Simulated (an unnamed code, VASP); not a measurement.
## HfN: VASP beside the unnamed code

```
Hf N
1.0
     3.20005    0.00000    0.00000
     0.00000    3.20005    0.00000
     0.00000    0.00000   20.52560
Hf N
3 3
Direct
  0.25000 0.25000 0.39605
  0.75000 0.75000 0.50000
  0.25000 0.25000 0.60395
  0.75000 0.75000 0.38538
  0.25000 0.25000 0.50000
  0.75000 0.75000 0.61462
```

Alike in both runs: task single point; functional r2SCAN; k mesh 13 × 13 × 1; occupations fermi-dirac, width 0.1 eV; no spin polarisation.

|  | VASP | unnamed code |
| --- | --- | --- |
| version | VASP 6.6.1 | unnamed code |
| potentials or method | VASP PAW PBE potentials, release 64 (Hf_pv, N) | PAW with the unnamed code's default frozen-core files, scalar-relativistic |
| plane-wave cutoff (eV) | 520 | 500 |
| valence electrons in the cell | 45 | 93 |

|  | VASP | unnamed code | unnamed code less VASP |
| --- | --- | --- | --- |
| rms of the force components (eV/Å) | 0.037 | 0.004 | -0.0334 |

VASP's potentials were made for PBE, not for r2SCAN. With one functional, cell and mesh, what is left measures potentials, basis and numerics. VASP's potentials hold 45 valence electrons a cell and the unnamed code's 93, so a difference there can come from the potentials and not from the codes. The unnamed code's warnings: structure snapped to symmetry.

Neither program's run includes spin-orbit coupling.

Run times:

- unnamed code: 134 s of wall time on 2 threads of an Intel Xeon Platinum 8259CL (Skylake/Cascade Lake), started by `dft run input.yaml --threads 2 --pin off --max-ram 4096MiB --backend cpu --events-out ev --progress --plain --runs-dir out`.

Each time is that of a single run on a shared host, so it is rough. A time includes anything else that the run computed. The unnamed code was a development build. These times show the scale of the cost.
